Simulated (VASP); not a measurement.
Wanted: the native input for a VASP 6.6.1 run.

```yaml
Task: single point
Functional: PBE
Potentials_or_basis: VASP PAW PBE potentials, release 64 (Ti_sv, Si, B)
Cutoff: 520 eV
k_mesh: 4 × 4 × 3
Occupations: methfessel-paxton, width 0.1 eV
Spin: no spin polarisation
Dipole_correction: no
Further_INCAR_settings: LREAL = Auto; ALGO = Normal; EDIFF = 1e-07; NBANDS = 192
```

The structure of Ti16Si32B (a cell with a defect) lies in POSCAR:

```
Ti16Si32B
1.0
    4.8081252100      8.2721766700      0.0000000000
    4.8081252100     -8.2721766700      0.0000000000
   -4.8081252100      0.0000000000     -8.5559772500
Ti Si B
16 32 1
Direct
    0.2525265500      0.2530969200     -0.0030370400
    0.3771792500      0.1273756400      0.2498777500
    0.2495357800      0.2591104800      0.4972331200
    0.3765947400      0.1288088500      0.7506444500
    0.2521239600      0.7543701500      0.0008273300
    0.3723059000      0.6237733000      0.2537646700
    0.2502965900      0.7450445100      0.4972079100
    0.3789181000      0.6311398000      0.7552615800
    0.7469961600      0.2508626000     -0.0030488800
    0.8840096500      0.1370357600      0.2537070900
    0.7489683000      0.2529722100      0.5003584300
    0.8755070900      0.1277311800      0.7484233500
    0.7512596600      0.7534722500      0.0007586500
    0.8752846200      0.6295152400      0.2498735100
    0.7539410400      0.7543322800      0.5003074700
    0.8758233400      0.6280851100      0.7491539200
    0.4191608500      0.0847566100     -0.0005902200
    0.0844340800      0.4162059900     -0.0002515400
    0.0315596800      0.4682909700      0.2308339200
    0.2017515900      0.2695757300      0.2308381100
    0.4172779700      0.0847750900      0.5002925200
    0.0649913600      0.4191963600      0.5211803200
    0.0384171200      0.4589462800      0.7608536400
    0.2067657800      0.2979157300      0.7485820400
    0.4179396100      0.5856914000      0.0024340100
    0.0837481500      0.9197969700     -0.0009494400
    0.0423426500      0.9584002900      0.2501110200
    0.2103676900      0.7987296400      0.2501111600
    0.4586488000      0.6085916400      0.5210593900
    0.0855289800      0.9224753100      0.5002843700
    0.0468036700      0.9612436400      0.7503353500
    0.2094799100      0.7951272100      0.7497408000
    0.9178892100      0.0905579000     -0.0002888300
    0.5828686700      0.4216102600     -0.0005930200
    0.5446447100      0.4603368900      0.2487605800
    0.7067092200      0.2954469900      0.2488337200
    0.9184357900      0.0830532300      0.4995032200
    0.5821183900      0.4205555800      0.4986297700
    0.5428826200      0.4615823900      0.7497012400
    0.7060661800      0.2961331200      0.7503010100
    0.9179921400      0.5862882700     -0.0009225500
    0.5870187200      0.9237085600      0.0024784700
    0.5453840900      0.9595529100      0.2502157600
    0.7073883400      0.7976449500      0.2501485100
    0.9190574200      0.5851389500      0.4987116000
    0.5836555900      0.9234360300      0.4995549300
    0.5443548900      0.9576546100      0.7485874300
    0.7248852500      0.8089004800      0.7607405800
    0.1936890300      0.4460117400      0.3849703300
```

These files were run (other wordings do the same):

INCAR

```
ALGO = Normal
EDIFF = 1E-7
ENCUT = 520
GGA = PE
ISIF = 2
ISMEAR = 1
LASPH = T
LCHARG = T
LELF = T
LREAL = Auto
LUSENCCL = F
LVHAR = T
LWAVE = F
NBANDS = 192
NELM = 80
PREC = Accurate
SIGMA = 0.1
```

KPOINTS

```
k-points
0
Gamma
  4 4 3
```

Potentials or basis: VASP PAW PBE potentials, release 64 (Ti_sv, Si, B).

Launch:

```console
$ cat potpaw_PBE.64/Ti_sv/POTCAR potpaw_PBE.64/Si/POTCAR potpaw_PBE.64/B/POTCAR > POTCAR
$ mpirun -np 1 vasp_std > vasp.out
```

Results of the run:

```json
{
  "Pressure": "1.1 GPa",
  "Largest force": "0.188 eV/Å",
  "Band gap on the k mesh": "zero (an odd number of electrons rules out a gap without spin polarisation)"
}
```

Caveat: an odd number of electrons without spin polarisation forces a metal; a magnetic or distorted state may lie lower.

Wall time 25 min on 1 × NVIDIA H100 80GB with 1 thread of AMD EPYC 7R13 Processor (Zen 3) (shared host), peak memory 3 GiB.
